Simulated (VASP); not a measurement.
# TiO3 (P1) in VASP: a series of runs

TiO3 is run at these levels: r2SCAN; tasks: single point.

All numbers are computed with VASP 6.6.1; they aren't measurements. Logs are shortened: lines on timing, memory, paths and dates and some standing lists are left out, and cuts for length are marked.

### 1 The cell of the first run

The typed cell holds 4 atoms: a = 3.968 Å, b = 3.951 Å, c = 4.242 Å, α = 90.91°, β = 89.08°, γ = 90.86°.

### 2 Single point, r2SCAN

POSCAR

```
TiO3
1.0
    3.9674570000     -0.0295270000      0.0315780000
   -0.0295270000      3.9503460000     -0.0313140000
    0.0337490000     -0.0334670000      4.2417040000
Ti O
1 3
Direct
    0.5001340000      0.4971060000      0.5311910000
    0.4960250000      0.4994230000      0.1231740000
    0.5046830000      0.9978420000      0.6181740000
    0.0047290000      0.4985170000      0.6107370000
```

INCAR.step1

```
PREC = Accurate
ENCUT = 580
ISMEAR = -1
SIGMA = 0.1
LREAL = F
LASPH = T
NELM = 120
NBANDS = 23
GGA = PE
ALGO = Normal
EDIFF = 1E-5
LWAVE = T
LCHARG = F
GGA_COMPAT = F
```

INCAR.step2

```
PREC = Accurate
ENCUT = 580
EDIFF = 1E-6
ISMEAR = -1
SIGMA = 0.1
LREAL = F
LASPH = T
NELM = 120
ALGO = Normal
ISIF = 2
LWAVE = F
LCHARG = F
METAGGA = R2SCAN
LMIXTAU = T
NBANDS = 23
ISTART = 1
GGA_COMPAT = F
```

KPOINTS

```
Automatic mesh
0
Gamma
  5 5 4
```

Potentials or basis: VASP PAW PBE potentials, release 64 (Ti_sv, O).

Command:

```bash
$ cat potpaw_PBE.64/Ti_sv/POTCAR potpaw_PBE.64/O/POTCAR > POTCAR
$ cp INCAR.step1 INCAR
$ mpirun -np 1 vasp_std > vasp.out
$ cp INCAR.step2 INCAR
$ mpirun -np 1 vasp_std > vasp.out
```

OUTCAR:

```text
PREC = Accurate
   ENCUT = 580
   EDIFF = 1E-6
   ISMEAR = -1
   LREAL = F
   LASPH = T
   NELM = 120
   ISIF = 2
   METAGGA = R2SCAN
   ISTART = 1

 ion  position               nearest neighbor table
   1  0.500  0.497  0.531-   2 1.73   4 1.99   3 2.01   3 2.01   4 2.04
   2  0.496  0.499  0.123-   1 1.73
   3  0.505  0.998  0.618-   1 2.01   1 2.01
   4  0.005  0.499  0.611-   1 1.99   1 2.04

  LATTYP: Found a triclinic cell.
 ALAT       =     5.8423841623
 B/A-ratio  =     0.6761932021
 C/A-ratio  =     0.9862202792
 COS(alpha) =     0.0013728410
 COS(beta)  =     0.5274834873
 COS(gamma) =     0.6877191179

  Lattice vectors:

 A1 = (  -0.0632760000,   3.9838130000,  -4.2730180000)
 A2 = (  -0.0295270000,   3.9503460000,  -0.0313140000)
 A3 = (   3.9337080000,   0.0039400000,  -4.2101260000)

Analysis of symmetry for initial positions (statically):
=====================================================================
 Subroutine PRICEL returns:
 Original cell was already a primitive cell.

 Routine SETGRP: Setting up the symmetry group for a
 triclinic supercell.

 Subroutine GETGRP returns: Found  1 space group operations
 (whereof  1 operations were pure point group operations)
 out of a pool of  2 trial point group operations.

The static configuration has the point symmetry C_1 .

Analysis of symmetry for dynamics (positions and initial velocities):
=====================================================================
 Subroutine PRICEL returns:
 Original cell was already a primitive cell.

 Routine SETGRP: Setting up the symmetry group for a
 triclinic supercell.

 Subroutine GETGRP returns: Found  1 space group operations
 (whereof  1 operations were pure point group operations)
 out of a pool of  2 trial point group operations.

The dynamic configuration has the point symmetry C_1 .

 Subroutine INISYM returns: Found  1 space group operations
 (whereof  1 operations are pure point group operations),
 and found     1 'primitive' translations

----------------------------------------------------------------------------------------

                                     Primitive cell

  volume of cell :      66.4675

  direct lattice vectors                    reciprocal lattice vectors
     3.967457000 -0.029527000  0.031578000     0.252080372  0.001868402 -0.001990929
    -0.029527000  3.950346000 -0.031314000     0.001868402  0.253172065  0.001982659
     0.033749000 -0.033467000  4.241704000    -0.001862857  0.001855111  0.235783769

  length of vectors
     3.967692536  3.950580455  4.241970280     0.252095158  0.253186722  0.235798425

  position of ions in fractional coordinates (direct lattice)
     0.500134000  0.497106000  0.531191000
     0.496025000  0.499423000  0.123174000
     0.504683000  0.997842000  0.618174000
     0.004729000  0.498517000  0.610737000

  ion indices of the primitive-cell ions
   primitive index   ion index
                 1           1
                 2           2
                 3           3
                 4           4

----------------------------------------------------------------------------------------

 KPOINTS: Automatic mesh

Automatic generation of k-mesh.
 Grid dimensions read from file:
 generate k-points for:    5    5    4

 Generating k-lattice:

  Cartesian coordinates                     Fractional coordinates (reciprocal lattice)
     0.050416074  0.000373680 -0.000398186     0.200000000 -0.000000000  0.000000000
     0.000373680  0.050634413  0.000396532     0.000000000  0.200000000  0.000000000
    -0.000465714  0.000463778  0.058945942     0.000000000 -0.000000000  0.250000000

  Length of vectors
     0.050419032  0.050637344  0.058949606

  Shift w.r.t. Gamma in fractional coordinates (k-lattice)
     0.000000000  0.000000000  0.000000000

 Subroutine IBZKPT returns following result:
 ===========================================

 Found     51 irreducible k-points:

 Following reciprocal coordinates:
            Coordinates               Weight
  0.000000  0.000000  0.000000      1.000000
  0.200000  0.000000  0.000000      2.000000
  0.400000  0.000000  0.000000      2.000000
  0.000000  0.200000 -0.000000      2.000000
  0.200000  0.200000  0.000000      2.000000
  0.400000  0.200000  0.000000      2.000000
[... 16 lines left out ...]
 -0.200000  0.200000  0.250000      2.000000
  0.000000  0.400000  0.250000      2.000000
 [... further k-points ...]
   k-points           NKPTS =     51   k-points in BZ     NKDIM =     51   number of bands    NBANDS=     23
   number of dos      NEDOS =    301   number of ions     NIONS =      4
   total plane-waves  NPLWV =  36864
   dimension x,y,z NGX =    32 NGY =   32 NGZ =   36
   dimension x,y,z NGXF=    64 NGYF=   64 NGZF=   72
   ions per type =               1   3
   NGX,Y,Z   is equivalent  to a cutoff of  13.41, 13.47, 14.11 a.u.
   NGXF,Y,Z  is equivalent  to a cutoff of  26.82, 26.93, 28.22 a.u.
 SYSTEM =  unknown system
   PREC   = accura    normal or accurate (medium, high low for compatibility)
   ISTART =      1    job   : 0-new  1-cont  2-samecut
   ICHARG =      0    charge: 1-file 2-atom 10-const
   ISPIN  =      1    spin polarized calculation?
   LNONCOLLINEAR =      F non collinear calculations
   LSORBIT =      F    spin-orbit coupling
   LASPH  =      T    aspherical Exc in radial PAW
   ENCUT  =  580.0 eV  42.63 Ry    6.53 a.u.   7.79  7.76  8.33*2*pi/ulx,y,z
   NELM   =    120;   NELMIN=  2; NELMDL=  0     # of ELM steps
   EDIFF  = 0.1E-05   stopping-criterion for ELM
   LREAL  =      F    real-space projection
   EDIFFG = 0.1E-04   stopping-criterion for IOM
   NSW    =      0    number of steps for IOM
   IBRION =     -1    ionic relax: 0-MD 1-quasi-New 2-CG
   NFREE  =      0    steps in history (QN), initial steepest desc. (CG)
   ISIF   =      2    stress and relaxation
   ISYM   =      2    0-nonsym 1-usesym 2-fastsym
   POTIM  = 0.5000    time-step for ionic-motion
   TEBEG  =    0.0;   TEEND  =   0.0 temperature during run
   PSTRESS=    0.0 pullay stress
   NELECT =      30.0000    total number of electrons
   NUPDOWN=      -1.0000    fix difference up-down
   EMIN   =  10.00;   EMAX   =-10.00  energy-range for DOS
   EFERMI =   0.00;   METHOD = LEGACY
   ISMEAR =    -1;   SIGMA  =   0.10  broadening in eV -4-tet -1-fermi 0-gaus
   EFERMI_NEDOS =   21; number of points for ismear=-14 and -15
   IALGO  =     38    algorithm
   IMIX   =      4    mixing-type and parameters
     AMIX     =   0.40;   BMIX     =  1.00
     AMIX_MAG =   1.60;   BMIX_MAG =  1.00
  volume/ion in A,a.u.               =      16.62       112.14
  Fermi-wavevector in a.u.,A,eV,Ry     =   1.255776  2.373072 21.456022  1.576973
  Thomas-Fermi vector in A             =   2.389516
   LORBIT       =      0    0 simple, 1 ext, 2 COOP (PROOUT), +10 PAW based schemes
   METAGGA = R2SCAN    functional components
   LHFCALC =     F    Hartree Fock is set to
   AEXX    =    0.0000 exact exchange contribution
   IVDW    =     0    specifies the selected vdW correction
   LEPSILON=     F    determine dielectric tensor
   LRPA    =     F    only Hartree local field effects (RPA)
 non-spin polarized calculation
  energy-cutoff  :      580.00
  volume of cell :       66.47
 maximum number of plane-waves:      2121
   NGX = 15   NGY = 15   NGZ = 17

 number of electron      29.9999993 magnetization

 Free energy of the ion-electron system (eV)
  ---------------------------------------------------
  ext. energy  EPLUGINS =         0.00000000
  ---------------------------------------------------
  free energy    TOTEN  =       -37.04614616 eV

  energy without entropy =      -36.85643865  energy(sigma->0) =      -36.95129240

 E-fermi :  -1.8358     XC(G=0):  -8.9268

 val. band max:       -1.8362785160   @ k =   0.0000   0.0000   0.5000
 cond. band min:      -1.8265746911   @ k =  -0.2000   0.2000  -0.0000
 fundamental gap:      0.0097038249
 Fermi energy:        -1.8358326457

 k-point     1 :       0.0000    0.0000    0.0000
  band No.  band energies     occupation
      1     -59.6915      2.00000
      2     -35.0077      2.00000
      3     -34.8349      2.00000
      4     -34.8318      2.00000
      5     -19.3013      2.00000
      6     -18.6241      2.00000
[... 15 lines left out ...]
     22       6.0449      0.00000
     23      13.1339      0.00000

 k-point     2 :       0.2000    0.0000    0.0000
  band No.  band energies     occupation
      1     -59.6911      2.00000
      2     -35.0069      2.00000
      3     -34.8554      2.00000
      4     -34.8312      2.00000
      5     -19.1811      2.00000
      6     -18.5851      2.00000
[... 15 lines left out ...]
     22       6.6320      0.00000
     23      12.2653      0.00000

 k-point     3 :       0.4000    0.0000    0.0000
  band No.  band energies     occupation
      1     -59.6904      2.00000
      2     -35.0056      2.00000
      3     -34.8885      2.00000
      4     -34.8302      2.00000
      5     -19.0103      2.00000
      6     -18.4792      2.00000
[... 15 lines left out ...]
     22       8.0545      0.00000
     23      10.3064      0.00000

 k-point     4 :       0.0000    0.2000   -0.0000
  band No.  band energies     occupation
      1     -59.6910      2.00000
      2     -35.0068      2.00000
      3     -34.8530      2.00000
      4     -34.8342      2.00000
      5     -19.1802      2.00000
      6     -18.5852      2.00000
[... 15 lines left out ...]
     22       6.6358      0.00000
     23      12.3120      0.00000

 k-point     5 :       0.2000    0.2000    0.0000
  band No.  band energies     occupation
      1     -59.6906      2.00000
      2     -35.0061      2.00000
      3     -34.8548      2.00000
      4     -34.8523      2.00000
      5     -19.0409      2.00000
      6     -18.5640      2.00000
[... 434 lines left out ...]
 k-point    22 :      -0.4000    0.2000    0.2500
  band No.  band energies     occupation
      1     -59.6897      2.00000
      2     -35.0167      2.00000
      3     -34.8874      2.00000
      4     -34.8510      2.00000
      5     -18.7981      2.00000
      6     -18.4583      2.00000
[... 15 lines left out ...]
     22       8.7532      0.00000
     23      11.0873      0.00000

 k-point    23 :      -0.2000    0.2000    0.2500
  band No.  band energies     occupation
      1     -59.6904      2.00000
      2     -35.0181      2.00000
      3     -34.8544      2.00000
      4     -34.8519      2.00000
      5     -18.9878      2.00000
      6     -18.5475      2.00000
[... 15 lines left out ...]
     22       7.7645      0.00000
     23      11.9748      0.00000

 k-point    24 :       0.0000    0.4000    0.2500
  band No.  band energies     occupation
      1     -59.6901      2.00000
      2     -35.0174      2.00000
      3     -34.8868      2.00000
      4     -34.8328      2.00000
      5     -18.9547      2.00000
      6     -18.4704      2.00000
[... 15 lines left out ...]
     22       8.5527      0.00000
     23      10.8149      0.00000

 [... further k-points ...]

------------------------ aborting loop because EDIFF is reached ----------------------------------------

  FORCE on cell =-STRESS in cart. coord.  units (eV):
  Direction    XX          YY          ZZ          XY          YZ          ZX
  --------------------------------------------------------------------------------------
  -------------------------------------------------------------------------------------
  Total       -5.1067415     -5.0100694     -2.8504162     -0.0978330      0.0903277     -0.1285851
  in kB     -123.0963459   -120.7660958    -68.7083559     -2.3582327      2.1773192     -3.0995029
  external PRESSURE =    -104.1902658 kB  Pullay stress =       0.0000000 kB

 VOLUME and BASIS-vectors are now :
 -----------------------------------------------------------------------------
  energy-cutoff  :      580.00
  volume of cell :       66.47
      direct lattice vectors                 reciprocal lattice vectors
     3.967457000 -0.029527000  0.031578000     0.252080372  0.001868402 -0.001990929
    -0.029527000  3.950346000 -0.031314000     0.001868402  0.253172065  0.001982659
     0.033749000 -0.033467000  4.241704000    -0.001862857  0.001855111  0.235783769

 POSITION                                       TOTAL-FORCE (eV/Angst)
 -----------------------------------------------------------------------------------
      1.98751      1.93120      2.25338         0.055709      0.019903      1.893932
      1.95737      1.95413      0.52249         0.060174     -0.027458     -0.667867
      1.99371      3.90623      2.60680        -0.025784      0.020784     -0.649524
      0.02465      1.94874      2.57510        -0.090099     -0.013228     -0.576541
 -----------------------------------------------------------------------------------
    total drift:                                0.000988     -0.001881      0.006421

  FREE ENERGIE OF THE ION-ELECTRON SYSTEM (eV)
  ---------------------------------------------------
  free  energy   TOTEN  =       -37.0461461566 eV

  energy  without entropy=      -36.8564386524  energy(sigma->0) =      -36.95129240
```

Run time: 9.8 min. Hardware: 1 thread of Oxide Virtual Turin-like, shared host; peak memory 0.21 GiB.

What came out:

- Free energy: -37.0461 eV
- Pressure: -10.4 GPa
- Largest force: 1.895 eV/Å
- Band gap on the k mesh: zero (bands 15 and 16 overlap by 0.85 eV)

Forces in eV/Å, atoms in the order of the input:
```
Ti   0.056  0.020  1.894
O    0.060 -0.027 -0.668
O   -0.026  0.021 -0.650
O   -0.090 -0.013 -0.577
```

Caveat: the k points lie up to 0.37 Å⁻¹ apart, too coarse for converged energies and pressures of a metal; the PAW data sets were made with another functional, which shifts forces and pressure a little; semilocal functionals often make such compounds metallic where correlation or magnetic order opens a gap, which also shifts bond lengths.

[end of part 1 of 2]
